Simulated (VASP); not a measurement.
# MoSe2 in VASP: a series of runs

The runs below take MoSe2 through single point, with PBE+D3(BJ).

Program: VASP 6.6.1. These are calculated values, not measurements. Logs are shortened: lines on timing, memory, paths and dates and some standing lists are left out, and cuts for length are marked.

## (1) The cell of the first run

The cell holds a slab with vacuum, 3 atoms: a = 3.151 Å, b = 3.151 Å, c = 32.683 Å, α = 90.00°, β = 90.00°, γ = 120.00°.

## (2) Single point, PBE+D3(BJ)

INCAR

```
PREC     = Accurate       # precision mode
ENCUT    = 400            # plane-wave cutoff, eV
EDIFF    = 1E-6           # SCF threshold, eV
ISMEAR   = 0              # smearing method
SIGMA    = 0.02           # smearing width, eV
LREAL    = F              # projectors in reciprocal space
LASPH    = T              # aspherical terms in the spheres
NELM     = 120            # most SCF steps
ALGO     = Normal         # electronic algorithm
ISIF     = 2              # what is computed and relaxed
LWAVE    = F              # write WAVECAR
LCHARG   = F              # write CHGCAR
LDIPOL   = T            
IDIPOL   = 3            
DIPOL    = 0.5 0.5 0.500
GGA      = PE             # functional
IVDW     = 12             # dispersion correction
NBANDS   = 20             # bands
GGA_COMPAT= F            
NELMDL   = -8
```

KPOINTS

```
regular mesh
0
Gamma
  9 9 1
```

POSCAR

```
MoSe2
1.0
    3.1510000000      0.0000000000      0.0000000000
   -1.5755000000      2.7288460473      0.0000000000
    0.0000000000      0.0000000000     32.6832869434
Se Mo
2 1
Direct
    0.3333333333      0.6666666667      0.4460772329
    0.3333333333      0.6666666667      0.5538999254
    0.0000000000      0.0000000000      0.4999876001
```

Potentials or basis: VASP PAW PBE potentials, release 64 (Se, Mo_sv).

Command:

```sh
cat potpaw_PBE.64/Se/POTCAR potpaw_PBE.64/Mo_sv/POTCAR > POTCAR
mpirun -np 1 vasp_std > vasp.out
```

OUTCAR:

```text
PREC = Accurate
   ENCUT = 400
   EDIFF = 1E-6
   ISMEAR = 0
   LREAL = F
   LASPH = T
   NELM = 120
   ISIF = 2
   GGA = PE
   IVDW = 12
   NELMDL = -8
 IVDW          = 12

 ion  position               nearest neighbor table
   1  0.333  0.667  0.446-   3 2.53   3 2.53   3 2.53
   2  0.333  0.667  0.554-   3 2.53   3 2.53   3 2.53
   3  0.000  0.000  0.500-   1 2.53   1 2.53   1 2.53   2 2.53   2 2.53   2 2.53

  LATTYP: Found a hexagonal cell.
 ALAT       =     3.1510000000
 C/A-ratio  =    10.3723538380

  Lattice vectors:

 A1 = (   3.1510000000,   0.0000000000,   0.0000000000)
 A2 = (  -1.5755000000,   2.7288460473,   0.0000000000)
 A3 = (   0.0000000000,   0.0000000000,  32.6832869434)

Analysis of symmetry for initial positions (statically):
=====================================================================
 Subroutine PRICEL returns:
 Original cell was already a primitive cell.

 Routine SETGRP: Setting up the symmetry group for a
 hexagonal supercell.

 Subroutine GETGRP returns: Found 12 space group operations
 (whereof  6 operations were pure point group operations)
 out of a pool of 24 trial point group operations.

The static configuration has the point symmetry C_3v.
 The point group associated with its full space group is D_3h.

Analysis of symmetry for dynamics (positions and initial velocities):
=====================================================================
 Subroutine PRICEL returns:
 Original cell was already a primitive cell.

 Routine SETGRP: Setting up the symmetry group for a
 hexagonal supercell.

 Subroutine GETGRP returns: Found 12 space group operations
 (whereof  6 operations were pure point group operations)
 out of a pool of 24 trial point group operations.

The dynamic configuration has the point symmetry C_3v.
 The point group associated with its full space group is D_3h.

 Subroutine INISYM returns: Found 12 space group operations
 (whereof  6 operations are pure point group operations),
 and found     1 'primitive' translations

----------------------------------------------------------------------------------------

                                     Primitive cell

  volume of cell :     281.0303

  direct lattice vectors                    reciprocal lattice vectors
     3.151000000  0.000000000  0.000000000     0.317359568  0.183227632  0.000000000
    -1.575500000  2.728846047  0.000000000     0.000000000  0.366455264  0.000000000
[... 79 lines left out ...]
   NFREE  =      0    steps in history (QN), initial steepest desc. (CG)
   ISIF   =      2    stress and relaxation
   ISYM   =      2    0-nonsym 1-usesym 2-fastsym
   POTIM  = 0.5000    time-step for ionic-motion
   TEBEG  =    0.0;   TEEND  =   0.0 temperature during run
   PSTRESS=    0.0 pullay stress
   NELECT =      26.0000    total number of electrons
   NUPDOWN=      -1.0000    fix difference up-down
   EMIN   =  10.00;   EMAX   =-10.00  energy-range for DOS
   EFERMI =   0.00;   METHOD = LEGACY
   ISMEAR =     0;   SIGMA  =   0.02  broadening in eV -4-tet -1-fermi 0-gaus
   EFERMI_NEDOS =   21; number of points for ismear=-14 and -15
   IALGO  =     38    algorithm
   IMIX   =      4    mixing-type and parameters
     AMIX     =   0.40;   BMIX     =  1.00
     AMIX_MAG =   1.60;   BMIX_MAG =  1.00
  volume/ion in A,a.u.               =      93.68       632.16
  Fermi-wavevector in a.u.,A,eV,Ry     =   0.740426  1.399202  7.459127  0.548230
  Thomas-Fermi vector in A             =   1.834825
   LORBIT       =      0    0 simple, 1 ext, 2 COOP (PROOUT), +10 PAW based schemes
   GGA     = PE    functional components
   LHFCALC =     F    Hartree Fock is set to
   AEXX    =    0.0000 exact exchange contribution
   IVDW    =    12    specifies the selected vdW correction
   LEPSILON=     F    determine dielectric tensor
   LRPA    =     F    only Hartree local field effects (RPA)
 non-spin polarized calculation
 Gauss-broadening in eV      SIGMA  =   0.02
  energy-cutoff  :      400.00
  volume of cell :      281.03
 maximum number of plane-waves:      5143
 NGX is ok and might be reduce to    24
   NGX = 11   NGY = 11   NGZ =107

 dipolmoment           0.000000      0.000000      0.000000 electrons x Angstroem

 number of electron      26.0000003 magnetization

 dipolmoment           0.000000      0.000000     -0.000453 electrons x Angstroem

 Free energy of the ion-electron system (eV)
  ---------------------------------------------------
  ext. energy  EPLUGINS =         0.00000000
  ---------------------------------------------------
  free energy    TOTEN  =       -19.73943953 eV

  energy without entropy =      -19.73943953  energy(sigma->0) =      -19.73943953

 E-fermi :  -2.5263     XC(G=0):  -2.5930

 val. band max:       -2.6598014322   @ k =   0.3333   0.3333   0.0000
 cond. band min:      -1.3466756799   @ k =   0.2222   0.1111   0.0000
 fundamental gap:      1.3131257523
 Fermi energy:        -2.5262637454

 k-point     1 :       0.0000    0.0000    0.0000
  band No.  band energies     occupation
      1     -63.4020      2.00000
      2     -37.6477      2.00000
      3     -37.2885      2.00000
      4     -37.2885      2.00000
      5     -17.3031      2.00000
      6     -16.4452      2.00000
[... 265 lines left out ...]
     19       4.2781      0.00000
     20       6.1769      0.00000

------------------------ aborting loop because EDIFF is reached ----------------------------------------

 vacuum level on the upper side and lower side of the slab       (xc-potential included)        -0.110        -0.100

 Edisp (eV)   -1.11045

 E8    (eV) :    -0.5094

  FORCE on cell =-STRESS in cart. coord.  units (eV):
  Direction    XX          YY          ZZ          XY          YZ          ZX
  --------------------------------------------------------------------------------------
  -------------------------------------------------------------------------------------
  Total       2.79808     2.79808    -2.10022     0.00000     0.00000     0.00000
  in kB      15.95207    15.95207   -11.97354     0.00000     0.00000     0.00000
  external pressure =        6.64 kB  Pullay stress =        0.00 kB

 VOLUME and BASIS-vectors are now :
 -----------------------------------------------------------------------------
  energy-cutoff  :      400.00
  volume of cell :      281.03
      direct lattice vectors                 reciprocal lattice vectors
     3.151000000  0.000000000  0.000000000     0.317359568  0.183227632  0.000000000
    -1.575500000  2.728846047  0.000000000     0.000000000  0.366455264  0.000000000
     0.000000000  0.000000000 32.683286943     0.000000000  0.000000000  0.030596678

 POSITION                                       TOTAL-FORCE (eV/Angst)
 -----------------------------------------------------------------------------------
     -0.00000      1.81923     14.57927         0.000000      0.000000      0.560664
     -0.00000      1.81923     18.10327        -0.000000     -0.000000     -0.560664
      0.00000      0.00000     16.34124        -0.000000      0.000000     -0.000000
 -----------------------------------------------------------------------------------
    total drift:                                0.000000     -0.000000     -0.051303

  FREE ENERGIE OF THE ION-ELECTRON SYSTEM (eV)
  ---------------------------------------------------
  free  energy   TOTEN  =       -20.8498927196 eV

  energy  without entropy=      -20.8498927196  energy(sigma->0) =      -20.84989272

 vacuum level on the upper side and lower side of the slab         2.342         2.352
```

stdout:

```text
POSCAR found type information on POSCAR SeMo
 POSCAR found :  2 types and       3 ions
 scaLAPACK will be used
 LDA part: xc-table for (Slater+PW92), standard interpolation
 POSCAR, INCAR and KPOINTS ok, starting setup
 FFT: planning ... GRIDC
 FFT: planning ... GRID_SOFT
 FFT: planning ... GRID
 WAVECAR not read
 entering main loop
```

Run time: 2.6 min. Hardware: 1 thread of Intel Xeon 8259CL, shared host; peak memory 0.35 GiB.

What came out:

```yaml
Free_energy: -20.8499 eV
Largest_force: 0.561 eV/Å
Band_gap_on_the_k_mesh: 1.31 eV (least direct gap 1.89 eV)
Dispersion_energy_per_atom: -0.370 eV
```

Forces in eV/Å, atoms in the order of the input:
```
Se   0.000  0.000  0.561
Se   0.000  0.000 -0.561
Mo   0.000  0.000  0.000
```

Levels at points of the mesh, in eV from the valence-band top:
```tsv
k point	band 11	band 12	band 13	band 14	band 15	band 16
(0.00, 0.00, 0.00)	-0.99	-0.62	-0.62	3.28	3.28	3.37
```

## (3) Single point, PBE+D3(BJ)

INCAR

```
SYSTEM = MoSe2
ALGO     = Normal         ! electronic algorithm
DIPOL    = 0.5 0.5 0.500
EDIFF    = 1E-6           ! SCF threshold, eV
ENCUT    = 400            ! plane-wave cutoff, eV
GGA      = PE             ! functional
GGA_COMPAT= .False.      
IDIPOL   = 3            
ISIF     = 2              ! what is computed and relaxed
ISMEAR   = 0              ! smearing method
IVDW     = 12             ! dispersion correction
LASPH    = .True.         ! aspherical terms in the spheres
LCHARG   = .False.        ! write CHGCAR
LDIPOL   = .True.       
LREAL    = .False.        ! projectors in reciprocal space
LWAVE    = .False.        ! write WAVECAR
NBANDS   = 20             ! bands
NELM     = 120            ! most SCF steps
NELMDL   = -8           
PREC     = Accurate       ! precision mode
SIGMA    = 0.02           ! smearing width, eV
```

KPOINTS

```
k-points
0
Gamma
  9 9 1
  0 0 0
```

POSCAR

```
MoSe2
1.0
    3.1510000000      0.0000000000      0.0000000000
   -1.5755000000      2.7288460473      0.0000000000
    0.0000000000      0.0000000000     32.6832869434
Se Mo
2 1
Direct
    0.3333333333      0.6666666667      0.4505137511
    0.3333333333      0.6666666667      0.5494634071
    0.0000000000      0.0000000000      0.4999876807
```

Potentials or basis: VASP PAW PBE potentials, release 64 (Se, Mo_sv).

Command:

```sh
cat potpaw_PBE.64/Se/POTCAR potpaw_PBE.64/Mo_sv/POTCAR > POTCAR
mpirun -np 1 vasp_std > vasp.out
```

OUTCAR:

```text
SYSTEM = MoSe2
   EDIFF = 1E-6
   ENCUT = 400
   GGA = PE
   ISIF = 2
   ISMEAR = 0
   IVDW = 12
   LASPH = .True.
   LREAL = .False.
   NELM = 120
   NELMDL = -8
   PREC = Accurate
 IVDW          = 12

 ion  position               nearest neighbor table
   1  0.333  0.667  0.451-   3 2.43   3 2.43   3 2.43
   2  0.333  0.667  0.549-   3 2.43   3 2.43   3 2.43
   3  0.000  0.000  0.500-   1 2.43   1 2.43   1 2.43   2 2.43   2 2.43   2 2.43

  LATTYP: Found a hexagonal cell.
 ALAT       =     3.1510000000
 C/A-ratio  =    10.3723538380

[... 467 lines left out ...]
  FORCE on cell =-STRESS in cart. coord.  units (eV):
  Direction    XX          YY          ZZ          XY          YZ          ZX
  --------------------------------------------------------------------------------------
  -------------------------------------------------------------------------------------
  Total       6.22567     6.22567     6.81114     0.00000     0.00000     0.00000
  in kB      35.49307    35.49307    38.83090     0.00000     0.00000     0.00000
  external pressure =       36.61 kB  Pullay stress =        0.00 kB

 VOLUME and BASIS-vectors are now :
 -----------------------------------------------------------------------------
  energy-cutoff  :      400.00
  volume of cell :      281.03
      direct lattice vectors                 reciprocal lattice vectors
     3.151000000  0.000000000  0.000000000     0.317359568  0.183227632  0.000000000
    -1.575500000  2.728846047  0.000000000     0.000000000  0.366455264  0.000000000
     0.000000000  0.000000000 32.683286943     0.000000000  0.000000000  0.030596678

 POSITION                                       TOTAL-FORCE (eV/Angst)
 -----------------------------------------------------------------------------------
     -0.00000      1.81923     14.72427        -0.000000     -0.000000     -2.145314
     -0.00000      1.81923     17.95827        -0.000000      0.000000      2.145314
      0.00000      0.00000     16.34124         0.000000      0.000000     -0.000000
 -----------------------------------------------------------------------------------
    total drift:                                0.000000     -0.000000     -0.049515

  FREE ENERGIE OF THE ION-ELECTRON SYSTEM (eV)
  ---------------------------------------------------
  free  energy   TOTEN  =       -20.6458137139 eV

  energy  without entropy=      -20.6458137139  energy(sigma->0) =      -20.64581371

 vacuum level on the upper side and lower side of the slab         2.358         2.367
```

OSZICAR:

```text
N       E                     dE             d eps       ncg     rms          rms(c)
DAV:   1     0.134347664803E+03    0.13435E+03   -0.11593E+04   672   0.782E+02
DAV:   2    -0.942684769176E+01   -0.14377E+03   -0.13903E+03   708   0.189E+02
DAV:   3    -0.202205629845E+02   -0.10794E+02   -0.10738E+02   656   0.476E+01
[... 17 lines left out ...]
DAV:  21    -0.194982345055E+02   -0.22590E-04   -0.59854E-07   512   0.342E-03    0.121E-03
DAV:  22    -0.194982461387E+02   -0.11633E-04   -0.33338E-07   444   0.149E-03    0.520E-04
DAV:  23    -0.194982498186E+02   -0.36799E-05   -0.97031E-08   428   0.731E-04    0.206E-04
DAV:  24    -0.194982509836E+02   -0.11651E-05   -0.22982E-08   372   0.384E-04    0.103E-04
DAV:  25    -0.194982513856E+02   -0.40198E-06   -0.73362E-09   336   0.228E-04
   1 F= -.20645814E+02 E0= -.20645814E+02  d E =-.212879E-73
```

Wall time 2.9 min (1 thread of Intel Xeon 8259CL, shared host); peak memory 0.35 GiB.

What came out:

```
Free energy                : -20.6458 eV
Largest force              : 2.145 eV/Å
Band gap on the k mesh     : 1.85 eV (least direct gap 1.88 eV)
Dispersion energy per atom : -0.383 eV
```

Forces in eV/Å, atoms in the order of the input:
```
Se   0.000  0.000 -2.145
Se   0.000  0.000  2.145
Mo   0.000  0.000  0.000
```

## (4) Single point, PBE+D3(BJ)

INCAR

```
  ALGO = Normal
  DIPOL = 0.5 0.5 0.500
  EDIFF = 1E-6
  ENCUT = 400
  GGA = PE
  GGA_COMPAT = False
  IDIPOL = 3
  ISIF = 2
  ISMEAR = 0
  IVDW = 12
  LASPH = True
  LCHARG = False
  LDIPOL = True
  LREAL = False
  LWAVE = False
  NBANDS = 20
  NELM = 120
  NELMDL = -8
  PREC = Accurate
  SIGMA = 0.02
```

KPOINTS

```
k-points
0
Gamma
  9 9 1
```

POSCAR

```
MoSe2
1.0
    3.1510000000      0.0000000000      0.0000000000
   -1.5755000000      2.7288460473      0.0000000000
    0.0000000000      0.0000000000     32.6832869434
Se Mo
2 1
Direct
    0.3333333333      0.6666666667      0.4487391438
    0.3333333333      0.6666666667      0.5512380144
    0.0000000000      0.0000000000      0.4999876484
```

Command:

```sh
cat potpaw_PBE.64/Se/POTCAR potpaw_PBE.64/Mo_sv/POTCAR > POTCAR
mpirun -np 1 vasp_std > vasp.out
```

It took 2.7 min on 1 thread of Intel Xeon 8259CL, shared host; peak memory 0.35 GiB.

Results (log left out):

```
Free energy                : -20.8226 eV
Largest force              : 0.936 eV/Å
Band gap on the k mesh     : 1.62 eV (least direct gap 1.96 eV)
Dispersion energy per atom : -0.378 eV
```

Forces in eV/Å, atoms in the order of the input:
```
Se   0.000  0.000 -0.936
Se   0.000  0.000  0.936
Mo   0.000  0.000  0.000
```

Levels at points of the mesh, in eV from the valence-band top:
```csv
k point,band 11,band 12,band 13,band 14,band 15,band 16
"(0.00, 0.00, 0.00)",-0.93,-0.93,-0.71,3.37,3.37,3.62
```

[end of part 1 of 2]
